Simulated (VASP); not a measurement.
The system is Ga2SiS.

```
Ga Si S
1.0
     3.74188    0.00000    0.00000
     0.00000    3.74188    0.00000
     0.00000    0.00000    6.10051
Ga Si S
2 1 1
Direct
  0.00000 0.00000 0.50000
  0.50000 0.50000 0.50000
  0.00000 0.00000 0.00000
  0.50000 0.50000 0.00000
```

The cell was generated, and may not be a known phase.

- Program: VASP 6.6.1
- Task: relaxation of cell and atoms
- Functional: PBE
- Potentials or basis: VASP PAW PBE potentials, release 64 (Ga_d, Si, S)
- Cutoff: 500 eV
- k mesh: 4 × 4 × 3
- Occupations: gaussian, width 0.15 eV
- Spin: no spin polarisation

At the start: pressure -5.8 GPa; volume 21.35 Å³/atom.

Problem. Where does the relaxation end?

Solution. Over 7 steps the energy falls by 151.4 meV/atom and the volume is 18.38 Å³/atom (-13.9 %); space group P4/mmm (No. 123, to 0.1 Å) before and after.

The path:
```tsv
step	energy change (eV)	largest force (eV/Å)	pressure (GPa)	volume (Å³)
1	0.0000	0.0000	-5.82	85.42
2	-0.4427	0.0000	-1.98	76.09
3	-0.5462	0.0000	1.73	71.38
4	-0.5485	0.0000	2.48	70.61
5	-0.5898	0.0000	1.54	71.56
6	-0.5962	0.0000	1.77	71.33
7	-0.6057	0.0000	-0.34	73.51
```

Final structure:
```xyz
4
Lattice="3.7247 0.0000 0.0000 0.0000 3.7247 0.0000 0.0000 0.0000 5.2983" Properties=species:S:1:pos:R:3 pbc="T T T"
Ga    0.0000    3.7247    2.6492
Ga    1.8624    1.8624    2.6492
Si    0.0000    3.7247    0.0000
S     1.8624    1.8624    0.0000
```

Caveat: the k points lie up to 0.42 Å⁻¹ apart in the final cell, too coarse for converged energies and pressures of a metal.

Run time: the PBE cell relaxation behind this (4 atoms in its input) needed 1.9 min on one MPI rank of Intel Xeon 8481C. Command: `mpirun -np 1 vasp_std > vasp.out`. The host was shared, so the time is rough.
